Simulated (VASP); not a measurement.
# Mg in VASP: notebook

Mg is run at these levels: PBE; tasks: single point.

Everything below comes from runs of VASP 6.6.1. Logs are shortened: lines on timing, memory, paths and dates and some standing lists are left out, and cuts for length are marked.

### Step 1. The cell of the first run

The cell holds a slab with vacuum, 17 atoms: a = 6.420 Å, b = 6.420 Å, c = 23.215 Å, α = 90.00°, β = 90.00°, γ = 120.00°.

### Step 2. Single point, PBE

INCAR

```
SYSTEM = Mg
PREC     = Accurate       ! precision mode
ENCUT    = 520            ! plane-wave cutoff, eV
EDIFF    = 1E-7           ! SCF threshold, eV
ISMEAR   = 0              ! smearing method
SIGMA    = 0.1            ! smearing width, eV
LREAL    = Auto         
LASPH    = .TRUE.         ! aspherical terms in the spheres
NELM     = 100            ! most SCF steps
ALGO     = Normal         ! electronic algorithm
ISIF     = 2              ! what is computed and relaxed
LWAVE    = .FALSE.        ! write WAVECAR
LCHARG   = .TRUE.         ! write CHGCAR
LDIPOL   = .TRUE.       
IDIPOL   = 3            
DIPOL    = 0.5 0.5 0.355
GGA      = PE             ! functional
LELF     = .TRUE.         ! ELF
LVHAR    = .TRUE.       
LVACPOTAV= .TRUE.       
NBANDS   = 31             ! bands
```

KPOINTS

```
regular mesh
0
G
  6 6 1
  0 0 0
```

POSCAR

```
Mg
1.0
    6.4201385733      0.0000000000      0.0000000000
   -3.2100692866      5.5600031003      0.0000000000
    0.0000000000      0.0000000000     23.2147784448
Mg
17
Direct
    0.3333333333      0.1666666667      0.1723040351
    0.3333333333      0.6666666667      0.1723040351
    0.8333333333      0.1666666667      0.1723040351
    0.8333333333      0.6666666667      0.1723040351
    0.1666666667      0.3333333333      0.2829644269
    0.1666666667      0.8333333333      0.2829644269
    0.6666666667      0.3333333333      0.2829644269
    0.6666666667      0.8333333333      0.2829644269
    0.3333333333      0.1666666667      0.3920793236
    0.3333333333      0.6666666667      0.3920793236
    0.8333333333      0.1666666667      0.3920793236
    0.8333333333      0.6666666667      0.3920793236
    0.1666666667      0.3333333333      0.5046258991
    0.1666666667      0.8333333333      0.5046258991
    0.6666666667      0.3333333333      0.5046258991
    0.6666666667      0.8333333333      0.5046258991
    0.1666666667      0.4166666667      0.6293375330
```

Potentials or basis: VASP PAW PBE potentials, release 64 (Mg).

Started as:

```bash
$ cat potpaw_PBE.64/Mg/POTCAR > POTCAR
$ mpirun -np 1 vasp_std > vasp.out
```

OUTCAR:

```text
SYSTEM = Mg
   PREC = Accurate
   ENCUT = 520
   EDIFF = 1E-7
   ISMEAR = 0
   LREAL = Auto
   LASPH = .TRUE.
   NELM = 100
   ISIF = 2
   GGA = PE

 ion  position               nearest neighbor table
   1  0.333  0.167  0.172-   5 3.17   6 3.17   7 3.17   2 3.21   2 3.21   3 3.21   3 3.21   4 3.21
                             4 3.21
   2  0.333  0.667  0.172-   6 3.17   5 3.17   8 3.17   1 3.21   1 3.21   4 3.21   4 3.21   3 3.21
                             3 3.21
   3  0.833  0.167  0.172-   7 3.17   8 3.17   5 3.17   4 3.21   4 3.21   1 3.21   1 3.21   2 3.21
                             2 3.21
   4  0.833  0.667  0.172-   8 3.17   7 3.17   6 3.17   3 3.21   3 3.21   2 3.21   2 3.21   1 3.21
                             1 3.21
   5  0.167  0.333  0.283-   9 3.14  10 3.14  11 3.14   1 3.17   2 3.17   3 3.17   6 3.21   6 3.21
                             7 3.21   7 3.21   8 3.21   8 3.21
   6  0.167  0.833  0.283-  10 3.14   9 3.14  12 3.14   2 3.17   1 3.17   4 3.17   5 3.21   5 3.21
                             8 3.21   8 3.21   7 3.21   7 3.21
   7  0.667  0.333  0.283-  11 3.14  12 3.14   9 3.14   3 3.17   4 3.17   1 3.17   8 3.21   8 3.21
                             5 3.21   5 3.21   6 3.21   6 3.21
   8  0.667  0.833  0.283-  12 3.14  11 3.14  10 3.14   4 3.17   3 3.17   2 3.17   7 3.21   7 3.21
                             6 3.21   6 3.21   5 3.21   5 3.21
   9  0.333  0.167  0.392-   5 3.14   6 3.14   7 3.14  13 3.20  14 3.20  15 3.20  10 3.21  10 3.21
                            11 3.21  11 3.21  12 3.21  12 3.21
  10  0.333  0.667  0.392-   6 3.14   5 3.14   8 3.14  14 3.20  13 3.20  16 3.20   9 3.21   9 3.21
                            12 3.21  12 3.21  11 3.21  11 3.21
  11  0.833  0.167  0.392-   7 3.14   8 3.14   5 3.14  15 3.20  16 3.20  13 3.20  12 3.21  12 3.21
                             9 3.21   9 3.21  10 3.21  10 3.21
  12  0.833  0.667  0.392-   8 3.14   7 3.14   6 3.14  16 3.20  15 3.20  14 3.20  11 3.21  11 3.21
                            10 3.21  10 3.21   9 3.21   9 3.21
  13  0.167  0.333  0.505-  17 2.94   9 3.20  10 3.20  11 3.20  14 3.21  14 3.21  15 3.21  15 3.21
                            16 3.21  16 3.21
  14  0.167  0.833  0.505-  10 3.20   9 3.20  12 3.20  13 3.21  13 3.21  16 3.21  16 3.21  15 3.21
                            15 3.21
  15  0.667  0.333  0.505-  11 3.20  12 3.20   9 3.20  16 3.21  16 3.21  13 3.21  13 3.21  14 3.21
                            14 3.21
  16  0.667  0.833  0.505-  12 3.20  11 3.20  10 3.20  15 3.21  15 3.21  14 3.21  14 3.21  13 3.21
                            13 3.21
  17  0.167  0.417  0.629-  13 2.94

  LATTYP: Found a hexagonal cell.
 ALAT       =     6.4201385733
 C/A-ratio  =     3.6159310550

  Lattice vectors:

 A1 = (   6.4201385733,   0.0000000000,   0.0000000000)
 A2 = (  -3.2100692866,   5.5600031003,   0.0000000000)
 A3 = (   0.0000000000,   0.0000000000,  23.2147784448)

Analysis of symmetry for initial positions (statically):
=====================================================================
 Subroutine PRICEL returns:
 Original cell was already a primitive cell.

 Routine SETGRP: Setting up the symmetry group for a
 hexagonal supercell.

 Subroutine GETGRP returns: Found  1 space group operations
 (whereof  1 operations were pure point group operations)
 out of a pool of 24 trial point group operations.

The static configuration has the point symmetry C_1 .

Analysis of symmetry for dynamics (positions and initial velocities):
=====================================================================
 Subroutine PRICEL returns:
 Original cell was already a primitive cell.

 Routine SETGRP: Setting up the symmetry group for a
 hexagonal supercell.

 Subroutine GETGRP returns: Found  1 space group operations
 (whereof  1 operations were pure point group operations)
 out of a pool of 24 trial point group operations.

The dynamic configuration has the point symmetry C_1 .

 Subroutine INISYM returns: Found  1 space group operations
 (whereof  1 operations are pure point group operations),
 and found     1 'primitive' translations

----------------------------------------------------------------------------------------

                                     Primitive cell

  volume of cell :     828.6745

  direct lattice vectors                    reciprocal lattice vectors
     6.420138573  0.000000000  0.000000000     0.155759878  0.089928007  0.000000000
    -3.210069287  5.560003100  0.000000000     0.000000000  0.179856015  0.000000000
     0.000000000  0.000000000 23.214778445     0.000000000  0.000000000  0.043076009

  length of vectors
     6.420138573  6.420138573 23.214778445     0.179856015  0.179856015  0.043076009

  position of ions in fractional coordinates (direct lattice)
     0.333333333  0.166666667  0.172304035
     0.333333333  0.666666667  0.172304035
     0.833333333  0.166666667  0.172304035
     0.833333333  0.666666667  0.172304035
     0.166666667  0.333333333  0.282964427
     0.166666667  0.833333333  0.282964427
[... 9 lines left out ...]
     0.666666667  0.833333333  0.504625899
     0.166666667  0.416666667  0.629337533

  ion indices of the primitive-cell ions
   primitive index   ion index
                 1           1
                 2           2
                 3           3
                 4           4
                 5           5
                 6           6
[... 9 lines left out ...]
                16          16
                17          17

----------------------------------------------------------------------------------------

 KPOINTS: regular mesh

Automatic generation of k-mesh.
 Grid dimensions read from file:
 generate k-points for:    6    6    1

 Generating k-lattice:

  Cartesian coordinates                     Fractional coordinates (reciprocal lattice)
     0.025959980  0.014988001  0.000000000     0.166666667 -0.000000000  0.000000000
     0.000000000  0.029976002  0.000000000     0.000000000  0.166666667  0.000000000
     0.000000000  0.000000000  0.043076009     0.000000000  0.000000000  1.000000000

  Length of vectors
     0.029976002  0.029976002  0.043076009

  Shift w.r.t. Gamma in fractional coordinates (k-lattice)
     0.000000000  0.000000000  0.000000000

 Subroutine IBZKPT returns following result:
 ===========================================

 Found     20 irreducible k-points:

 Following reciprocal coordinates:
            Coordinates               Weight
  0.000000  0.000000  0.000000      1.000000
  0.166667 -0.000000  0.000000      2.000000
  0.000000  0.166667  0.000000      2.000000
 -0.166667  0.166667  0.000000      2.000000
  0.333333  0.000000  0.000000      2.000000
  0.000000  0.333333  0.000000      2.000000
[... 12 lines left out ...]
  0.500000 -0.166667  0.000000      2.000000
  0.333333  0.333333  0.000000      2.000000
   k-points           NKPTS =     20   k-points in BZ     NKDIM =     20   number of bands    NBANDS=     31
   number of dos      NEDOS =    301   number of ions     NIONS =     17
   total plane-waves  NPLWV = 414720
   dimension x,y,z NGX =    48 NGY =   48 NGZ =  180
   dimension x,y,z NGXF=    96 NGYF=   96 NGZF=  360
   ions per type =              17
   NGX,Y,Z   is equivalent  to a cutoff of  12.43, 12.43, 12.89 a.u.
   NGXF,Y,Z  is equivalent  to a cutoff of  24.86, 24.86, 25.78 a.u.
 SYSTEM =  Mg
   PREC   = accura    normal or accurate (medium, high low for compatibility)
   ISTART =      0    job   : 0-new  1-cont  2-samecut
   ICHARG =      2    charge: 1-file 2-atom 10-const
   ISPIN  =      1    spin polarized calculation?
   LNONCOLLINEAR =      F non collinear calculations
   LSORBIT =      F    spin-orbit coupling
   LASPH  =      T    aspherical Exc in radial PAW
   ENCUT  =  520.0 eV  38.22 Ry    6.18 a.u.  11.94 11.94 43.16*2*pi/ulx,y,z
   NELM   =    100;   NELMIN=  2; NELMDL= -5     # of ELM steps
   EDIFF  = 0.1E-06   stopping-criterion for ELM
   LREAL  =      T    real-space projection
   EDIFFG = 0.1E-05   stopping-criterion for IOM
   NSW    =      0    number of steps for IOM
   IBRION =     -1    ionic relax: 0-MD 1-quasi-New 2-CG
   NFREE  =      0    steps in history (QN), initial steepest desc. (CG)
   ISIF   =      2    stress and relaxation
   ISYM   =      2    0-nonsym 1-usesym 2-fastsym
   POTIM  = 0.5000    time-step for ionic-motion
   TEBEG  =    0.0;   TEEND  =   0.0 temperature during run
   PSTRESS=    0.0 pullay stress
   NELECT =      34.0000    total number of electrons
   NUPDOWN=      -1.0000    fix difference up-down
   EMIN   =  10.00;   EMAX   =-10.00  energy-range for DOS
   EFERMI =   0.00;   METHOD = LEGACY
   ISMEAR =     0;   SIGMA  =   0.10  broadening in eV -4-tet -1-fermi 0-gaus
   EFERMI_NEDOS =   21; number of points for ismear=-14 and -15
   IALGO  =     38    algorithm
   IMIX   =      4    mixing-type and parameters
     AMIX     =   0.40;   BMIX     =  1.00
     AMIX_MAG =   1.60;   BMIX_MAG =  1.00
  volume/ion in A,a.u.               =      48.75       328.95
  Fermi-wavevector in a.u.,A,eV,Ry     =   0.564642  1.067019  4.337817  0.318821
  Thomas-Fermi vector in A             =   1.602288
   LORBIT       =      0    0 simple, 1 ext, 2 COOP (PROOUT), +10 PAW based schemes
   GGA     = PE    functional components
   LHFCALC =     F    Hartree Fock is set to
   AEXX    =    0.0000 exact exchange contribution
   IVDW    =     0    specifies the selected vdW correction
   LEPSILON=     F    determine dielectric tensor
   LRPA    =     F    only Hartree local field effects (RPA)
 non-spin polarized calculation
 Gauss-broadening in eV      SIGMA  =   0.10
  energy-cutoff  :      520.00
  volume of cell :      828.67
 maximum number of plane-waves:     22340
   NGX = 23   NGY = 23   NGZ = 87

 dipolmoment           0.000000      0.000000      0.275122 electrons x Angstroem

 number of electron      34.0000000 magnetization

 dipolmoment           0.000000      0.000000     -0.064916 electrons x Angstroem

 Free energy of the ion-electron system (eV)
  ---------------------------------------------------
  ext. energy  EPLUGINS =         0.00000000
  ---------------------------------------------------
  free energy    TOTEN  =       -21.99141584 eV

  energy without entropy =      -21.91089274  energy(sigma->0) =      -21.95115429

 E-fermi :  -0.5906     XC(G=0):  -4.9394

 val. band max:       -0.6069473269   @ k =  -0.3333   0.1667   0.0000
 cond. band min:      -0.5866285874   @ k =   0.1667  -0.0000   0.0000
 fundamental gap:      0.0203187395
 Fermi energy:        -0.5906360948

 k-point     1 :       0.0000    0.0000    0.0000
  band No.  band energies     occupation
      1      -7.2222      2.00000
      2      -6.4197      2.00000
      3      -5.1961      2.00000
      4      -3.6099      2.00000
      5      -2.5188      2.00000
      6      -2.4892      2.00000
[... 21 lines left out ...]
     28       1.0853      0.00000
     29       1.3688      0.00000

 k-point     2 :       0.1667   -0.0000    0.0000
  band No.  band energies     occupation
      1      -7.0870      2.00000
      2      -6.2855      2.00000
      3      -5.0644      2.00000
      4      -3.9010      2.00000
      5      -3.5030      2.00000
      6      -3.1233      2.00000
[... 568 lines left out ...]
 k-point    20 :       0.3333    0.3333    0.0000
  band No.  band energies     occupation
      1      -5.6246      2.00000
      2      -5.6079      2.00000
      3      -5.6053      2.00000
      4      -4.8729      2.00000
      5      -4.7975      2.00000
      6      -4.7966      2.00000
[... 21 lines left out ...]
     28       1.8476      0.00000
     29       2.4740      0.00000
 [bands above 29 left out]

------------------------ aborting loop because EDIFF is reached ----------------------------------------

  FORCE on cell =-STRESS in cart. coord.  units (eV):
  Direction    XX          YY          ZZ          XY          YZ          ZX
  --------------------------------------------------------------------------------------
  -------------------------------------------------------------------------------------
  Total       -4.5373316     -4.5442486      1.8562882     -0.0580514      0.1606272     -0.1116204
  in kB       -8.7725756     -8.7859492      3.5889880     -0.1122378      0.3105602     -0.2158093
  external PRESSURE =      -4.6565123 kB  Pullay stress =       0.0000000 kB

 VOLUME and BASIS-vectors are now :
 -----------------------------------------------------------------------------
  energy-cutoff  :      520.00
  volume of cell :      828.67
      direct lattice vectors                 reciprocal lattice vectors
     6.420138573  0.000000000  0.000000000     0.155759878  0.089928007  0.000000000
    -3.210069287  5.560003100  0.000000000     0.000000000  0.179856015  0.000000000
     0.000000000  0.000000000 23.214778445     0.000000000  0.000000000  0.043076009

 POSITION                                       TOTAL-FORCE (eV/Angst)
 -----------------------------------------------------------------------------------
      1.60503      0.92667      4.00000        -0.011561      0.010490     -0.082412
     -0.00000      3.70667      4.00000        -0.003877     -0.021585     -0.078745
      4.81510      0.92667      4.00000         0.012999      0.015545     -0.081629
      3.21007      3.70667      4.00000         0.003585     -0.004683     -0.072440
      0.00000      1.85333      6.56896        -0.000088      0.000633      0.003968
     -1.60503      4.63334      6.56896        -0.005353     -0.003093     -0.020451
[... 9 lines left out ...]
      1.60503      4.63334     11.71478        -0.009278      0.002012      0.094577
     -0.26751      2.31667     14.60993        -0.038463      0.062514     -0.011799
 -----------------------------------------------------------------------------------
    total drift:                                0.000008      0.000012      0.007299

  FREE ENERGIE OF THE ION-ELECTRON SYSTEM (eV)
  ---------------------------------------------------
  free  energy   TOTEN  =       -21.9914158420 eV

  energy  without entropy=      -21.9108927376  energy(sigma->0) =      -21.95115429

 vacuum level on the upper side and lower side of the slab         2.822         3.164
```

Run time: 11 min. Hardware: 1 thread of Intel Xeon 6975P-C (Granite Rapids), shared host; peak memory 0.91 GiB.

Results:

```yaml
Free_energy: -21.9914 eV
Largest_force: 0.243 eV/Å
Band_gap_on_the_k_mesh: zero (bands 17 and 18 overlap by 0.86 eV)
```

Forces in eV/Å, atoms in the order of the input:
```
Mg  -0.012  0.010 -0.082
Mg  -0.004 -0.022 -0.079
Mg   0.013  0.016 -0.082
Mg   0.004 -0.005 -0.072
Mg   0.000  0.001  0.004
Mg  -0.005 -0.003 -0.020
Mg   0.000  0.008 -0.022
Mg   0.004 -0.003 -0.029
Mg   0.016 -0.009  0.073
Mg   0.000  0.016  0.104
Mg  -0.014 -0.008  0.090
Mg  -0.001  0.003  0.066
Mg   0.039 -0.068 -0.230
Mg   0.007  0.001  0.098
Mg   0.002 -0.004  0.097
Mg  -0.009  0.002  0.095
Mg  -0.038  0.063 -0.012
```

### Step 3. Single point, PBE

INCAR

```
ALGO = Normal
DIPOL = 0.5 0.5 0.354
EDIFF = 1E-7
ENCUT = 520
GGA = PE
IDIPOL = 3
ISIF = 2
ISMEAR = 0
LASPH = T
LCHARG = T
LDIPOL = T
LELF = T
LREAL = Auto
LVACPOTAV = T
LVHAR = T
LWAVE = F
NBANDS = 31
NELM = 60
PREC = Accurate
SIGMA = 0.1
```

KPOINTS

```
k-points
0
Gamma
  6 6 1
```

Changes to POSCAR since step 2:

```diff
@@ -24,2 +24,2 @@
     0.6666666667      0.8333333333      0.5046258991
-    0.1666666667      0.4166666667      0.6293375330
+    0.2500000000      0.6666666667      0.6142222304
```

Potentials or basis: VASP PAW PBE potentials, release 64 (Mg).

Started as:

```bash
$ cat potpaw_PBE.64/Mg/POTCAR > POTCAR
$ mpirun -np 1 vasp_std > vasp.out
```

It took 10 min on 1 thread of Intel Xeon 6975P-C (Granite Rapids), shared host; peak memory 0.91 GiB.

Results (log left out):

| Quantity | Value |
| --- | --- |
| Free energy | -22.1061 eV |
| Largest force | 0.360 eV/Å |
| Band gap on the k mesh | zero (bands 17 and 18 overlap by 0.69 eV) |

Forces in eV/Å, atoms in the order of the input:
```
Mg   0.013 -0.003 -0.056
Mg  -0.020  0.001 -0.046
Mg  -0.011  0.016 -0.051
Mg   0.018 -0.013 -0.056
Mg  -0.002  0.004 -0.012
Mg   0.004 -0.002  0.000
Mg   0.004 -0.002 -0.036
Mg  -0.005 -0.001 -0.030
Mg   0.004  0.010  0.070
Mg   0.005 -0.002  0.129
Mg   0.006 -0.004  0.084
Mg  -0.006 -0.001  0.084
Mg   0.034 -0.082 -0.003
Mg  -0.172  0.156 -0.274
Mg   0.008  0.001  0.118
Mg   0.008 -0.003  0.079
Mg   0.113 -0.073 -0.003
```

Levels at points of the mesh, in eV from the Fermi level:
| k point | band 13 | band 14 | band 15 | band 16 | band 17 | band 18 | band 19 | band 20 |
| --- | --- | --- | --- | --- | --- | --- | --- | --- |
| (0.00, 0.00, 0.00) | -1.17 | -1.16 | -1.12 | -1.10 | -1.09 | -0.31 | 0.00 | 0.01 |
| (0.50, 0.00, 0.00) | -1.12 | -1.10 | -0.74 | -0.07 | 0.38 | 0.46 | 0.56 | 1.45 |
| (0.00, 0.50, 0.00) | -1.12 | -1.10 | -0.74 | -0.08 | 0.38 | 0.46 | 0.56 | 1.46 |
| (0.50, 0.50, 0.00) | -1.12 | -1.10 | -0.74 | -0.08 | 0.38 | 0.46 | 0.56 | 1.46 |

(Continued in part 2 of 2.)

The gap in the log of VASP goes by the Fermi energy; the results here count the filled bands.